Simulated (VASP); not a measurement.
# GaSi2P (Pmn2_1) in VASP: single point with HSE06

Aim: the single point of GaSi2P with HSE06.

Everything below comes from runs of VASP 6.6.1. Logs are shortened: lines on timing, memory, paths and dates and some standing lists are left out, and cuts for length are marked.

## (1) The cell of the first run

The structure is orthorhombic, space group Pmn2_1 (No. 31). The conventional cell has a = 3.842 Å, b = 7.690 Å, c = 5.433 Å, α = 90.00°, β = 90.00°, γ = 90.00°. Within 3.0 Å of Si (site symmetry m) lie 1 P at 2.27 Å and 3 Si at 2.35 Å. Si (site symmetry m) has 3 Si at 2.35 Å and 1 Ga at 2.41 Å within 3.1 Å. Within 3.0 Å of P (site symmetry m) lie 1 Si at 2.27 Å and 3 Ga at 2.37 Å. Ga (site symmetry m) has 3 P at 2.37 Å and 1 Si at 2.41 Å within 3.1 Å.

## (2) Single point, HSE06

File POSCAR:

```
GaSi2P
1.0
    2.7163950000     -2.7163950000      0.0000000000
    0.0000000000      0.0000000000      5.4327900000
   -5.4373140000     -5.4373140000      0.0000000000
Si P Ga
4 2 2
Direct
    0.0000000000      0.0125620000      0.9992290000
    0.0000000000      0.2639090000      0.2476210000
    0.5000000000      0.5125600000      0.2503110000
    0.5000000000      0.7639100000      0.0019220000
    0.0000000000      0.2340280000      0.7488110000
    0.5000000000      0.7340280000      0.5007290000
    0.0000000000      0.9895010000      0.4937300000
    0.5000000000      0.4895020000      0.7558140000
```

File INCAR.step1:

```
PREC = Accurate ; ENCUT = 400
EDIFF = 1E-5 ; ISMEAR = -1
SIGMA = 0.05 ; LREAL = False
LASPH = True ; NELM = 120
ALGO = Normal ; ISIF = 2
LWAVE = True ; LCHARG = False
NBANDS = 36 ; GGA = PE
GGA_COMPAT = False
```

File INCAR.step2:

```
PREC = Accurate ; ENCUT = 400
EDIFF = 1E-6 ; ISMEAR = -1
SIGMA = 0.05 ; LREAL = False
LASPH = True ; NELM = 120
ALGO = Normal ; ISIF = 2
LWAVE = False ; LCHARG = False
GGA = PE ; LHFCALC = True
HFSCREEN = 0.2079 ; PRECFOCK = Normal
NBANDS = 36 ; ISTART = 1
GGA_COMPAT = False
```

File KPOINTS:

```
Automatic mesh
0
Gamma
  4 3 2
```

Potentials or basis: VASP PAW PBE potentials, release 64 (Si, P, Ga_d).

Run with:

```sh
cat potpaw_PBE.64/Si/POTCAR potpaw_PBE.64/P/POTCAR potpaw_PBE.64/Ga_d/POTCAR > POTCAR
cp INCAR.step1 INCAR
mpirun -np 1 vasp_std > vasp.out
cp INCAR.step2 INCAR
mpirun -np 1 vasp_std > vasp.out
```

OUTCAR:

```text
PREC = Accurate
   ENCUT = 400
   EDIFF = 1E-6
   ISMEAR = -1
   LREAL = False
   LASPH = True
   NELM = 120
   ISIF = 2
   GGA = PE
   LHFCALC = True
   HFSCREEN = 0.2079
   PRECFOCK = Normal
   ISTART = 1

 ion  position               nearest neighbor table
   1  0.000  0.013  0.999-   5 2.27   2 2.35   4 2.35   4 2.35
   2  0.000  0.264  0.248-   1 2.35   3 2.35   3 2.35   7 2.41
   3  0.500  0.513  0.250-   6 2.27   4 2.35   2 2.35   2 2.35
   4  0.500  0.764  0.002-   3 2.35   1 2.35   1 2.35   8 2.41
   5  0.000  0.234  0.749-   1 2.27   7 2.37   8 2.37   8 2.37
   6  0.500  0.734  0.501-   3 2.27   8 2.37   7 2.37   7 2.37
   7  0.000  0.990  0.494-   5 2.37   6 2.37   6 2.37   2 2.41
   8  0.500  0.490  0.756-   6 2.37   5 2.37   5 2.37   4 2.41

  LATTYP: Found a simple orthorhombic cell.
 ALAT       =     3.8415626498
 B/A-ratio  =     1.4142135624
 C/A-ratio  =     2.0016654426

  Lattice vectors:

 A1 = (   2.7163950000,  -2.7163950000,   0.0000000000)
 A2 = (   0.0000000000,   0.0000000000,   5.4327900000)
 A3 = (  -5.4373140000,  -5.4373140000,   0.0000000000)

Analysis of symmetry for initial positions (statically):
=====================================================================
 Subroutine PRICEL returns:
 Original cell was already a primitive cell.

 Routine SETGRP: Setting up the symmetry group for a
 simple orthorhombic supercell.

 Subroutine GETGRP returns: Found  4 space group operations
 (whereof  2 operations were pure point group operations)
 out of a pool of  8 trial point group operations.

The static configuration has the point symmetry C_1h.
 The point group associated with its full space group is C_2v.

Analysis of symmetry for dynamics (positions and initial velocities):
=====================================================================
 Subroutine PRICEL returns:
 Original cell was already a primitive cell.

 Routine SETGRP: Setting up the symmetry group for a
 simple orthorhombic supercell.

 Subroutine GETGRP returns: Found  4 space group operations
 (whereof  2 operations were pure point group operations)
 out of a pool of  8 trial point group operations.

The dynamic configuration has the point symmetry C_1h.
 The point group associated with its full space group is C_2v.

 Subroutine INISYM returns: Found  4 space group operations
 (whereof  2 operations are pure point group operations),
 and found     1 'primitive' translations

----------------------------------------------------------------------------------------

                                     Primitive cell

  volume of cell :     160.4834

  direct lattice vectors                    reciprocal lattice vectors
     2.716395000 -2.716395000  0.000000000     0.184067487 -0.184067487  0.000000000
     0.000000000  0.000000000  5.432790000     0.000000000  0.000000000  0.184067487
    -5.437314000 -5.437314000  0.000000000    -0.091957169 -0.091957169  0.000000000

  length of vectors
     3.841562650  5.432790000  7.689523202     0.260310736  0.184067487  0.130047075

  position of ions in fractional coordinates (direct lattice)
     0.000000000  0.012562000  0.999229000
     0.000000000  0.263909000  0.247621000
     0.500000000  0.512560000  0.250311000
     0.500000000  0.763910000  0.001922000
     0.000000000  0.234028000  0.748811000
     0.500000000  0.734028000  0.500729000
     0.000000000  0.989501000  0.493730000
     0.500000000  0.489502000  0.755814000

  ion indices of the primitive-cell ions
   primitive index   ion index
                 1           1
                 2           2
                 3           3
                 4           4
                 5           5
                 6           6
                 7           7
                 8           8

----------------------------------------------------------------------------------------

 KPOINTS: Automatic mesh

Automatic generation of k-mesh.
 Grid dimensions read from file:
 generate k-points for:    4    3    2

 Generating k-lattice:

  Cartesian coordinates                     Fractional coordinates (reciprocal lattice)
     0.046016872 -0.046016872  0.000000000     0.250000000  0.000000000  0.000000000
     0.000000000  0.000000000  0.061355829     0.000000000  0.333333333  0.000000000
    -0.045978584 -0.045978584  0.000000000     0.000000000  0.000000000  0.500000000

  Length of vectors
     0.065077684  0.061355829  0.065023537

  Shift w.r.t. Gamma in fractional coordinates (k-lattice)
     0.000000000  0.000000000  0.000000000

 Subroutine IBZKPT returns following result:
 ===========================================

 Found     12 irreducible k-points:

 Following reciprocal coordinates:
            Coordinates               Weight
  0.000000  0.000000  0.000000      1.000000
  0.250000  0.000000  0.000000      2.000000
  0.500000  0.000000  0.000000      1.000000
  0.000000  0.333333  0.000000      2.000000
  0.250000  0.333333  0.000000      4.000000
  0.500000  0.333333  0.000000      2.000000
  0.000000  0.000000  0.500000      1.000000
  0.250000  0.000000  0.500000      2.000000
  0.500000  0.000000  0.500000      1.000000
  0.000000  0.333333  0.500000      2.000000
  0.250000  0.333333  0.500000      4.000000
  0.500000  0.333333  0.500000      2.000000
   k-points           NKPTS =     12   k-points in BZ     NKDIM =     24   number of bands    NBANDS=     36
   number of dos      NEDOS =    301   number of ions     NIONS =      8
   total plane-waves  NPLWV =  50400
   dimension x,y,z NGX =    28 NGY =   36 NGZ =   50
   dimension x,y,z NGXF=    56 NGYF=   72 NGZF=  100
   ions per type =               4   2   2
   NGX,Y,Z   is equivalent  to a cutoff of  12.12, 11.02, 10.81 a.u.
   NGXF,Y,Z  is equivalent  to a cutoff of  24.23, 22.03, 21.62 a.u.
 SYSTEM =  unknown system
   PREC   = accura    normal or accurate (medium, high low for compatibility)
   ISTART =      1    job   : 0-new  1-cont  2-samecut
   ICHARG =      0    charge: 1-file 2-atom 10-const
   ISPIN  =      1    spin polarized calculation?
   LNONCOLLINEAR =      F non collinear calculations
   LSORBIT =      F    spin-orbit coupling
   LASPH  =      T    aspherical Exc in radial PAW
   ENCUT  =  400.0 eV  29.40 Ry    5.42 a.u.   6.26  8.86 12.54*2*pi/ulx,y,z
   NELM   =    120;   NELMIN=  2; NELMDL=  0     # of ELM steps
   EDIFF  = 0.1E-05   stopping-criterion for ELM
   LREAL  =      F    real-space projection
   EDIFFG = 0.1E-04   stopping-criterion for IOM
   NSW    =      0    number of steps for IOM
   IBRION =     -1    ionic relax: 0-MD 1-quasi-New 2-CG
   NFREE  =      0    steps in history (QN), initial steepest desc. (CG)
   ISIF   =      2    stress and relaxation
   ISYM   =      3    0-nonsym 1-usesym 2-fastsym
   POTIM  = 0.5000    time-step for ionic-motion
   TEBEG  =    0.0;   TEEND  =   0.0 temperature during run
   PSTRESS=    0.0 pullay stress
   NELECT =      52.0000    total number of electrons
   NUPDOWN=      -1.0000    fix difference up-down
   EMIN   =  10.00;   EMAX   =-10.00  energy-range for DOS
   EFERMI =   0.00;   METHOD = LEGACY
   ISMEAR =    -1;   SIGMA  =   0.05  broadening in eV -4-tet -1-fermi 0-gaus
   EFERMI_NEDOS =   21; number of points for ismear=-14 and -15
   IALGO  =     38    algorithm
   IMIX   =      1    mixing-type and parameters
     AMIX     =   0.40;   BMIX     =  1.00
     AMIX_MAG =   1.60;   BMIX_MAG =  1.00
  volume/ion in A,a.u.               =      20.06       135.37
  Fermi-wavevector in a.u.,A,eV,Ry     =   1.124430  2.124865 17.202437  1.264343
  Thomas-Fermi vector in A             =   2.261102
   LORBIT       =      0    0 simple, 1 ext, 2 COOP (PROOUT), +10 PAW based schemes
   GGA     = PE    functional components
   LHFCALC =     T    Hartree Fock is set to
   PRECFOCK=normal    Normal, Fast or Accurate (Low or Medium for compatibility)
   ENCUT4O =  -1.0   cutoff for four orbital integrals eV
   NKREDX  =     1    reduce k-point grid by
   NKREDY  =     1    reduce k-point grid by
   NKREDZ  =     1    reduce k-point grid by
   AEXX    =    0.2500 exact exchange contribution
   HFSCREEN=    0.2079 screening length (either q_TF or 0.3 A-1)
   HFSCREENC=   0.2079 screening length for correlation (either q_TF or 0.3 A-1)
   ENCUTFOCK=  -1.0 apply spherical cutoff to Coloumb kernel
   IVDW    =     0    specifies the selected vdW correction
   LEPSILON=     F    determine dielectric tensor
   LRPA    =     F    only Hartree local field effects (RPA)
 non-spin polarized calculation
  energy-cutoff  :      400.00
  volume of cell :      160.48
 maximum number of plane-waves:      2949
 NGX is ok and might be reduce to    28
  NGX = 20; NGY = 28; NGZ = 40

 number of electron      51.9999986 magnetization

 Free energy of the ion-electron system (eV)
  ---------------------------------------------------
  ext. energy  EPLUGINS =         0.00000000
  ---------------------------------------------------
  free energy    TOTEN  =       -46.22640502 eV

  energy without entropy =      -46.22640496  energy(sigma->0) =      -46.22640499

 E-fermi :   5.7762     XC(G=0):  -8.0152

 val. band max:        5.0050382940   @ k =   0.0000   0.0000   0.0000
 cond. band min:       6.5674824802   @ k =   0.5000   0.0000   0.0000
 fundamental gap:      1.5624441862
 Fermi energy:         5.7762146522

 k-point     1 :       0.0000    0.0000    0.0000
  band No.  band energies     occupation
      1     -12.3058      2.00000
      2     -12.2298      2.00000
      3     -12.2288      2.00000
      4     -12.2008      2.00000
      5     -12.1955      2.00000
      6     -12.1926      2.00000
[... 28 lines left out ...]
     35      11.1464      0.00000
     36      11.1610      0.00000

 k-point     2 :       0.2500    0.0000    0.0000
  band No.  band energies     occupation
      1     -12.3017      2.00000
      2     -12.2643      2.00000
      3     -12.2141      2.00000
      4     -12.2046      2.00000
      5     -12.1841      2.00000
      6     -12.1761      2.00000
[... 382 lines left out ...]
 k-point    12 :       0.5000    0.3333    0.5000
  band No.  band energies     occupation
      1     -12.2942      2.00000
      2     -12.2942      2.00000
      3     -12.2117      2.00000
      4     -12.2117      2.00000
      5     -12.1693      2.00000
      6     -12.1693      2.00000
[... 28 lines left out ...]
     35      11.4106      0.00000
     36      11.4108      0.00000

------------------------ aborting loop because EDIFF is reached ----------------------------------------

  FORCE on cell =-STRESS in cart. coord.  units (eV):
  Direction    XX          YY          ZZ          XY          YZ          ZX
  --------------------------------------------------------------------------------------
  -------------------------------------------------------------------------------------
  Total        0.9154818      0.9154818      0.0851614     -0.0547588      0.0000000      0.0000000
  in kB        9.1396601      9.1396601      0.8502035     -0.5466810      0.0000000      0.0000000
  external PRESSURE =       6.3765079 kB  Pullay stress =       0.0000000 kB

 VOLUME and BASIS-vectors are now :
 -----------------------------------------------------------------------------
  energy-cutoff  :      400.00
  volume of cell :      160.48
      direct lattice vectors                 reciprocal lattice vectors
     2.716395000 -2.716395000  0.000000000     0.184067487 -0.184067487  0.000000000
     0.000000000  0.000000000  5.432790000     0.000000000  0.000000000  0.184067487
    -5.437314000 -5.437314000  0.000000000    -0.091957169 -0.091957169  0.000000000

 POSITION                                       TOTAL-FORCE (eV/Angst)
 -----------------------------------------------------------------------------------
     -5.43312     -5.43312      0.06825         0.028624      0.028624      0.015723
     -1.34639     -1.34639      1.43376         0.054057      0.054057      0.054413
     -0.00282     -2.71922      2.78463        -0.028624     -0.028624      0.015723
      1.34775     -1.36865      4.15016        -0.054057     -0.054057      0.054413
     -4.07152     -4.07152      1.27142        -0.091838     -0.091838     -0.071777
     -1.36442     -4.08082      3.98782         0.091838      0.091838     -0.071777
     -2.68457     -2.68457      5.37575        -0.002107     -0.002107      0.001641
     -2.75140     -5.46780      2.65936         0.002107      0.002107      0.001641
 -----------------------------------------------------------------------------------
    total drift:                               -0.000059     -0.000058      0.000332

  FREE ENERGIE OF THE ION-ELECTRON SYSTEM (eV)
  ---------------------------------------------------
  free  energy   TOTEN  =       -46.2264050156 eV

  energy  without entropy=      -46.2264049589  energy(sigma->0) =      -46.22640499
```

It took 73 min on 1 thread of Intel Xeon 8259CL, shared host; peak memory 0.39 GiB.

What came out:

- Free energy: -46.2264 eV
- Pressure: 0.6 GPa
- Largest force: 0.148 eV/Å
- Band gap on the k mesh: 1.56 eV (least direct gap 1.58 eV)

Forces on the atoms (eV/Å):
```
Si   0.029  0.029  0.016
Si   0.054  0.054  0.054
Si  -0.029 -0.029  0.016
Si  -0.054 -0.054  0.054
P   -0.092 -0.092 -0.072
P    0.092  0.092 -0.072
Ga  -0.002 -0.002  0.002
Ga   0.002  0.002  0.002
```

Stress tensor (GPa, compression positive):
```
 0.91 -0.05  0.00
-0.05  0.91  0.00
 0.00  0.00  0.09
```

Levels at points of the mesh, in eV from the valence-band top:
```tsv
k point	band 22	band 23	band 24	band 25	band 26	band 27	band 28	band 29	band 30	band 31
(0.00, 0.00, 0.00)	-1.69	-1.45	-0.12	0.00	0.00	1.58	1.76	3.02	3.65	3.75
(0.50, 0.00, 0.00)	-3.44	-3.19	-3.19	-1.21	-1.21	1.56	1.56	1.75	1.75	3.49
(0.00, 0.00, 0.50)	-2.71	-1.77	-1.37	-0.54	-0.25	1.96	2.48	3.90	3.98	4.14
(0.50, 0.00, 0.50)	-3.79	-3.04	-3.04	-2.51	-2.51	2.82	2.82	2.88	2.88	3.56
```

Caveat: the PAW data sets were made with another functional, which shifts forces and pressure a little. A k mesh can miss the band edges.
